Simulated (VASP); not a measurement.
# Re (P6_3/mmc) in VASP: a series of runs

Runs on Re. Level: PBE. Tasks: single point, relaxation of shape and atoms at fixed volume.

Everything below comes from runs of VASP 6.6.1. Logs are shortened: lines on timing, memory, paths and dates and some standing lists are left out, and cuts for length are marked.

### Step 1. The cell of the first run

Symmetry: P6_3/mmc, No. 194, hexagonal system. Conventional cell: a = 2.775 Å, b = 2.775 Å, c = 4.484 Å, α = 90.00°, β = 90.00°, γ = 120.00°. Within 3.6 Å of Re (site symmetry -6m2) lie 12 Re at 2.76 to 2.77 Å.

### Step 2. Single point, PBE

File INCAR:

```
SYSTEM = Re
ALGO = Normal
EDIFF = 1E-6
ENCUT = 520
GGA = PE
ISIF = 2
ISMEAR = 0
LASPH = .True.
LCHARG = .True.
LELF = .True.
LREAL = .False.
LVHAR = .True.
LWAVE = .False.
NBANDS = 14
NELM = 80
PREC = Accurate
SIGMA = 0.1
```

File KPOINTS:

```
k-points
0
Gamma
  18 18 10
  0 0 0
```

File POSCAR:

```
Re
1.0
    2.7748870829      0.0000000000      0.0000000000
   -1.3874435415      2.4031227065      0.0000000000
    0.0000000000      0.0000000000      4.4841279362
Re
2
Direct
    0.3333333333      0.6666666667      0.2500000000
    0.6666666667      0.3333333333      0.7500000000
```

Potentials or basis: VASP PAW PBE potentials, release 64 (Re).

Command:

```
cat potpaw_PBE.64/Re/POTCAR > POTCAR
mpirun -np 1 vasp_std > vasp.out
```

OUTCAR:

```text
SYSTEM = Re
   EDIFF = 1E-6
   ENCUT = 520
   GGA = PE
   ISIF = 2
   ISMEAR = 0
   LASPH = .True.
   LREAL = .False.
   NELM = 80
   PREC = Accurate

 ion  position               nearest neighbor table
   1  0.333  0.667  0.250-   2 2.76   2 2.76   2 2.76   2 2.76   2 2.76   2 2.76
   2  0.667  0.333  0.750-   1 2.76   1 2.76   1 2.76   1 2.76   1 2.76   1 2.76

  LATTYP: Found a hexagonal cell.
 ALAT       =     2.7748870829
 C/A-ratio  =     1.6159677141

  Lattice vectors:

 A1 = (   2.7748870829,   0.0000000000,   0.0000000000)
 A2 = (  -1.3874435415,   2.4031227065,   0.0000000000)
 A3 = (   0.0000000000,   0.0000000000,   4.4841279362)

Analysis of symmetry for initial positions (statically):
=====================================================================
 Subroutine PRICEL returns:
 Original cell was already a primitive cell.

 Routine SETGRP: Setting up the symmetry group for a
 hexagonal supercell.

 Subroutine GETGRP returns: Found 24 space group operations
 (whereof 12 operations were pure point group operations)
 out of a pool of 24 trial point group operations.

The static configuration has the point symmetry D_3d.
 The point group associated with its full space group is D_6h.

Analysis of symmetry for dynamics (positions and initial velocities):
=====================================================================
 Subroutine PRICEL returns:
 Original cell was already a primitive cell.

 Routine SETGRP: Setting up the symmetry group for a
 hexagonal supercell.

 Subroutine GETGRP returns: Found 24 space group operations
 (whereof 12 operations were pure point group operations)
 out of a pool of 24 trial point group operations.

The dynamic configuration has the point symmetry D_3d.
 The point group associated with its full space group is D_6h.

 Subroutine INISYM returns: Found 24 space group operations
 (whereof 12 operations are pure point group operations),
 and found     1 'primitive' translations

----------------------------------------------------------------------------------------

                                     Primitive cell

  volume of cell :      29.9019

  direct lattice vectors                    reciprocal lattice vectors
     2.774887083  0.000000000  0.000000000     0.360375024  0.208062617  0.000000000
    -1.387443541  2.403122707  0.000000000     0.000000000  0.416125235  0.000000000
     0.000000000  0.000000000  4.484127936     0.000000000  0.000000000  0.223008802

  length of vectors
     2.774887083  2.774887083  4.484127936     0.416125235  0.416125235  0.223008802

  position of ions in fractional coordinates (direct lattice)
     0.333333333  0.666666667  0.250000000
     0.666666667  0.333333333  0.750000000

  ion indices of the primitive-cell ions
   primitive index   ion index
                 1           1
                 2           2

----------------------------------------------------------------------------------------

 KPOINTS: k-points

Automatic generation of k-mesh.
 Grid dimensions read from file:
 generate k-points for:   18   18   10

 Generating k-lattice:

  Cartesian coordinates                     Fractional coordinates (reciprocal lattice)
     0.020020835  0.011559034  0.000000000     0.055555556  0.000000000  0.000000000
     0.000000000  0.023118069  0.000000000     0.000000000  0.055555556  0.000000000
     0.000000000  0.000000000  0.022300880     0.000000000  0.000000000  0.100000000

  Length of vectors
     0.023118069  0.023118069  0.022300880

  Shift w.r.t. Gamma in fractional coordinates (k-lattice)
     0.000000000  0.000000000  0.000000000

 Subroutine IBZKPT returns following result:
 ===========================================

 Found    222 irreducible k-points:

 Following reciprocal coordinates:
            Coordinates               Weight
  0.000000  0.000000  0.000000      1.000000
  0.055556  0.000000  0.000000      6.000000
  0.111111  0.000000  0.000000      6.000000
  0.166667  0.000000  0.000000      6.000000
  0.222222  0.000000  0.000000      6.000000
  0.277778 -0.000000  0.000000      6.000000
[... 16 lines left out ...]
  0.333333  0.111111  0.000000     12.000000
  0.388889  0.111111  0.000000     12.000000
 [... further k-points ...]
   k-points           NKPTS =    222   k-points in BZ     NKDIM =    222   number of bands    NBANDS=     14
   number of dos      NEDOS =    301   number of ions     NIONS =      2
   total plane-waves  NPLWV =  20736
   dimension x,y,z NGX =    24 NGY =   24 NGZ =   36
   dimension x,y,z NGXF=    48 NGYF=   48 NGZF=   72
   ions per type =               2
   NGX,Y,Z   is equivalent  to a cutoff of  14.38, 14.38, 13.35 a.u.
   NGXF,Y,Z  is equivalent  to a cutoff of  28.76, 28.76, 26.69 a.u.
 SYSTEM =  Re
   PREC   = accura    normal or accurate (medium, high low for compatibility)
   ISTART =      0    job   : 0-new  1-cont  2-samecut
   ICHARG =      2    charge: 1-file 2-atom 10-const
   ISPIN  =      1    spin polarized calculation?
   LNONCOLLINEAR =      F non collinear calculations
   LSORBIT =      F    spin-orbit coupling
   LASPH  =      T    aspherical Exc in radial PAW
   ENCUT  =  520.0 eV  38.22 Ry    6.18 a.u.   5.16  5.16  8.34*2*pi/ulx,y,z
   NELM   =     80;   NELMIN=  2; NELMDL= -5     # of ELM steps
   EDIFF  = 0.1E-05   stopping-criterion for ELM
   LREAL  =      F    real-space projection
   EDIFFG = 0.1E-04   stopping-criterion for IOM
   NSW    =      0    number of steps for IOM
   IBRION =     -1    ionic relax: 0-MD 1-quasi-New 2-CG
   NFREE  =      0    steps in history (QN), initial steepest desc. (CG)
   ISIF   =      2    stress and relaxation
   ISYM   =      2    0-nonsym 1-usesym 2-fastsym
   POTIM  = 0.5000    time-step for ionic-motion
   TEBEG  =    0.0;   TEEND  =   0.0 temperature during run
   PSTRESS=    0.0 pullay stress
   NELECT =      14.0000    total number of electrons
   NUPDOWN=      -1.0000    fix difference up-down
   EMIN   =  10.00;   EMAX   =-10.00  energy-range for DOS
   EFERMI =   0.00;   METHOD = LEGACY
   ISMEAR =     0;   SIGMA  =   0.10  broadening in eV -4-tet -1-fermi 0-gaus
   EFERMI_NEDOS =   21; number of points for ismear=-14 and -15
   IALGO  =     38    algorithm
   IMIX   =      4    mixing-type and parameters
     AMIX     =   0.40;   BMIX     =  1.00
     AMIX_MAG =   1.60;   BMIX_MAG =  1.00
  volume/ion in A,a.u.               =      14.95       100.89
  Fermi-wavevector in a.u.,A,eV,Ry     =   1.271211  2.402241 21.986719  1.615978
  Thomas-Fermi vector in A             =   2.404157
   LORBIT       =      0    0 simple, 1 ext, 2 COOP (PROOUT), +10 PAW based schemes
   GGA     = PE    functional components
   LHFCALC =     F    Hartree Fock is set to
   AEXX    =    0.0000 exact exchange contribution
   IVDW    =     0    specifies the selected vdW correction
   LEPSILON=     F    determine dielectric tensor
   LRPA    =     F    only Hartree local field effects (RPA)
 non-spin polarized calculation
 Gauss-broadening in eV      SIGMA  =   0.10
  energy-cutoff  :      520.00
  volume of cell :       29.90
 maximum number of plane-waves:       817
 NGX is ok and might be reduce to    24

 number of electron      14.0000000 magnetization

 Free energy of the ion-electron system (eV)
  ---------------------------------------------------
  ext. energy  EPLUGINS =         0.00000000
  ---------------------------------------------------
  free energy    TOTEN  =       -24.85450468 eV

  energy without entropy =      -24.84611558  energy(sigma->0) =      -24.85031013

 E-fermi :   7.6736     XC(G=0): -13.6426

 val. band max:        7.6683682956   @ k =   0.1667   0.0556   0.1000
 cond. band min:       7.6808061497   @ k =   0.3333   0.1667   0.4000
 fundamental gap:      0.0124378541
 Fermi energy:         7.6736476435

 k-point     1 :       0.0000    0.0000    0.0000
  band No.  band energies     occupation
      1      -2.0669      2.00000
      2       1.1818      2.00000
      3       6.1411      2.00000
      4       6.1524      2.00000
      5       6.1524      2.00000
      6       6.9653      2.00000
      7       6.9653      2.00000
      8       7.8805      0.00344
      9       7.8805      0.00344
     10       8.2668      0.00000
     11      10.9781      0.00000
     12      10.9781      0.00000
     13      17.4852      0.00000
     14      21.8190      0.00000

 k-point     2 :       0.0556    0.0000    0.0000
  band No.  band energies     occupation
      1      -1.9423      2.00000
      2       1.2994      2.00000
      3       5.7904      2.00000
      4       6.2658      2.00000
      5       6.4615      2.00000
      6       6.8756      2.00000
      7       7.0725      2.00000
      8       7.6185      1.56439
      9       7.7838      0.11916
     10       7.9631      0.00004
     11      11.0432      0.00000
     12      11.5514      0.00000
     13      17.4781      0.00000
     14      22.0957      0.00000

 k-point     3 :       0.1111    0.0000    0.0000
  band No.  band energies     occupation
      1      -1.5789      2.00000
      2       1.6305      2.00000
      3       5.3737      2.00000
      4       6.5794      2.00000
      5       6.6026      2.00000
      6       6.7135      2.00000
      7       6.8605      2.00000
      8       7.3897      1.99994
      9       7.5297      1.95823
     10       7.7355      0.38203
     11      11.2058      0.00000
     12      12.7192      0.00000
     13      17.4309      0.00000
     14      22.8565      0.00000
[... 324 lines left out ...]
 k-point    23 :       0.3333    0.1111    0.0000
  band No.  band energies     occupation
      1       1.9752      2.00000
      2       2.5127      2.00000
      3       2.9347      2.00000
      4       5.0173      2.00000
      5       5.6829      2.00000
      6       6.5572      2.00000
      7       6.7393      2.00000
      8       9.9064      0.00000
      9      10.9341      0.00000
     10      11.6537      0.00000
     11      12.2201      0.00000
     12      17.0561      0.00000
     13      17.6424      0.00000
     14      19.6446      0.00000

 k-point    24 :       0.3889    0.1111    0.0000
  band No.  band energies     occupation
      1       2.2025      2.00000
      2       2.3463      2.00000
      3       2.6738      2.00000
      4       5.4214      2.00000
      5       5.6567      2.00000
      6       6.3319      2.00000
      7       7.0683      2.00000
      8      10.8155      0.00000
      9      11.4023      0.00000
     10      11.6724      0.00000
     11      13.1941      0.00000
     12      15.9267      0.00000
     13      17.6942      0.00000
     14      18.8020      0.00000

 [... further k-points ...]

------------------------ aborting loop because EDIFF is reached ----------------------------------------

  FORCE on cell =-STRESS in cart. coord.  units (eV):
  Direction    XX          YY          ZZ          XY          YZ          ZX
  --------------------------------------------------------------------------------------
  -------------------------------------------------------------------------------------
  Total       -0.0940403     -0.0940403     -0.1221702      0.0000000      0.0000000      0.0000000
  in kB       -5.0387787     -5.0387787     -6.5460110      0.0000000      0.0000000      0.0000000
  external PRESSURE =      -5.5411895 kB  Pullay stress =       0.0000000 kB

 VOLUME and BASIS-vectors are now :
 -----------------------------------------------------------------------------
  energy-cutoff  :      520.00
  volume of cell :       29.90
      direct lattice vectors                 reciprocal lattice vectors
     2.774887083  0.000000000  0.000000000     0.360375024  0.208062617  0.000000000
    -1.387443541  2.403122707  0.000000000     0.000000000  0.416125235  0.000000000
     0.000000000  0.000000000  4.484127936     0.000000000  0.000000000  0.223008802

 POSITION                                       TOTAL-FORCE (eV/Angst)
 -----------------------------------------------------------------------------------
     -0.00000      1.60208      1.12103        -0.000000      0.000000      0.000000
      1.38744      0.80104      3.36310         0.000000      0.000000      0.000000
 -----------------------------------------------------------------------------------
    total drift:                               -0.000000      0.000000     -0.000000

  FREE ENERGIE OF THE ION-ELECTRON SYSTEM (eV)
  ---------------------------------------------------
  free  energy   TOTEN  =       -24.8545046834 eV

  energy  without entropy=      -24.8461155785  energy(sigma->0) =      -24.85031013
```

It took 81 s on 1 thread of Intel Xeon 6975P-C (Granite Rapids), shared host; peak memory 0.21 GiB.

What came out:

```
Free energy            : -24.8545 eV
Pressure               : -0.6 GPa
Band gap on the k mesh : zero (bands 7 and 8 overlap by 3.08 eV)
```

Levels at points of the mesh, in eV from the Fermi level:
```csv
k point,band 4,band 5,band 6,band 7,band 8,band 9,band 10,band 11
"(0.00, 0.00, 0.00)",-1.52,-1.52,-0.71,-0.71,0.21,0.21,0.59,3.30
"(0.50, 0.00, 0.00)",-1.87,-1.71,-1.34,-0.58,3.89,4.27,4.41,5.93
"(0.00, 0.00, 0.50)",-2.32,-1.65,-1.65,-1.65,-1.65,2.50,2.50,2.50
"(0.50, 0.00, 0.50)",-3.98,0.41,0.41,0.91,0.91,4.19,4.19,4.68
```

Caveat: spin-orbit coupling is left out, which moves the levels of the heavy elements.

### Step 3. Single point, PBE (15.40 Å³/atom)

This run uses another cell than the first one, of 15.40 Å³/atom.

File INCAR:

```
PREC = Accurate
ENCUT = 520
EDIFF = 1E-6
ISMEAR = 0
SIGMA = 0.1
LREAL = False
LASPH = True
NELM = 100
ALGO = Normal
ISIF = 2
LWAVE = False
LCHARG = False
GGA = PE
NBANDS = 14
```

File KPOINTS:

```
Automatic mesh
0
Gamma
  18 18 10
```

File POSCAR:

```
Re
1.0
    2.8023629994      0.0000000000      0.0000000000
   -1.4011814997      2.4269175481      0.0000000000
    0.0000000000      0.0000000000      4.5285281300
Re
2
Direct
    0.3333333333      0.6666666667      0.2500000000
    0.6666666667      0.3333333333      0.7500000000
```

Potentials or basis: VASP PAW PBE potentials, release 64 (Re).

Command:

```
cat potpaw_PBE.64/Re/POTCAR > POTCAR
mpirun -np 1 vasp_std > vasp.out
```

It took 83 s on 1 thread of Intel Xeon 6975P-C (Granite Rapids), shared host; peak memory 0.22 GiB.

Results (log left out):

| Item | Value |
| --- | --- |
| Free energy | -24.8228 eV |
| Pressure | -10.8 GPa |
| Band gap on the k mesh | zero (bands 7 and 8 overlap by 2.92 eV) |

Stress tensor (GPa, compression positive):
```
-10.70   0.00   0.00
  0.00 -10.70   0.00
  0.00   0.00 -10.96
```

Levels at points of the mesh, in eV from the Fermi level:
| k point | band 3 | band 4 | band 5 | band 6 | band 7 | band 8 | band 9 | band 10 | band 11 | band 12 |
| --- | --- | --- | --- | --- | --- | --- | --- | --- | --- | --- |
| (0.00, 0.00, 0.00) | -1.46 | -1.45 | -1.45 | -0.67 | -0.67 | 0.20 | 0.20 | 0.54 | 3.17 | 3.17 |
| (0.50, 0.00, 0.00) | -4.91 | -1.78 | -1.69 | -1.29 | -0.57 | 3.71 | 4.08 | 4.21 | 5.68 | 6.67 |
| (0.00, 0.00, 0.50) | -2.24 | -2.24 | -1.57 | -1.57 | -1.57 | -1.57 | 2.39 | 2.39 | 2.39 | 2.39 |
| (0.50, 0.00, 0.50) | -3.82 | -3.82 | 0.40 | 0.40 | 0.85 | 0.85 | 4.00 | 4.00 | 4.49 | 4.49 |

Caveat: the cell stands under tension; spin-orbit coupling is left out, which moves the levels of the heavy elements.

### Step 4. Single point, PBE (15.85 Å³/atom)

This run uses another cell than the first one, of 15.85 Å³/atom.

File INCAR:

```
SYSTEM = Re
ALGO = Fast
EDIFF = 1E-6
ENCUT = 520
GGA = PE
ISIF = 2
ISMEAR = 0
LASPH = .TRUE.
LCHARG = .FALSE.
LREAL = .FALSE.
LWAVE = .FALSE.
NBANDS = 14
NELM = 100
PREC = Accurate
SIGMA = 0.1
```

File KPOINTS:

```
k-points
0
G
  18 18 10
  0 0 0
```

File POSCAR:

```
Re
1.0
    2.8298194049      0.0000000000      0.0000000000
   -1.4149097025      2.4506954928      0.0000000000
    0.0000000000      0.0000000000      4.5704298772
Re
2
Direct
    0.3333333333      0.6666666667      0.2500000000
    0.6666666667      0.3333333333      0.7500000000
```

Command:

```
cat potpaw_PBE.64/Re/POTCAR > POTCAR
mpirun -np 1 vasp_std > vasp.out
```

Wall time 91 s (1 thread of Intel Xeon 6975P-C (Granite Rapids), shared host); peak memory 0.21 GiB.

It converged, with:

* Free energy: -24.7383 eV
* Pressure: -19.4 GPa
* Band gap on the k mesh: zero (bands 7 and 8 overlap by 2.79 eV)

Stress tensor (GPa, compression positive):
```
-19.34   0.00   0.00
  0.00 -19.34   0.00
  0.00   0.00 -19.51
```

Levels at points of the mesh, in eV from the Fermi level:
```
           k point  band 5  band 6  band 7  band 8  band 9  band 10
(0.00, 0.00, 0.00)   -1.38   -0.64   -0.64    0.19    0.19     0.51
(0.50, 0.00, 0.00)   -1.68   -1.25   -0.55    3.55    3.90     4.02
(0.00, 0.00, 0.50)   -1.50   -1.50   -1.50   -1.50    2.29     2.29
(0.50, 0.00, 0.50)    0.39    0.39    0.81    0.81    3.82     3.82
```

Caveat: the cell stands under tension; spin-orbit coupling is left out, which moves the levels of the heavy elements.

(Continued in part 2 of 2.)
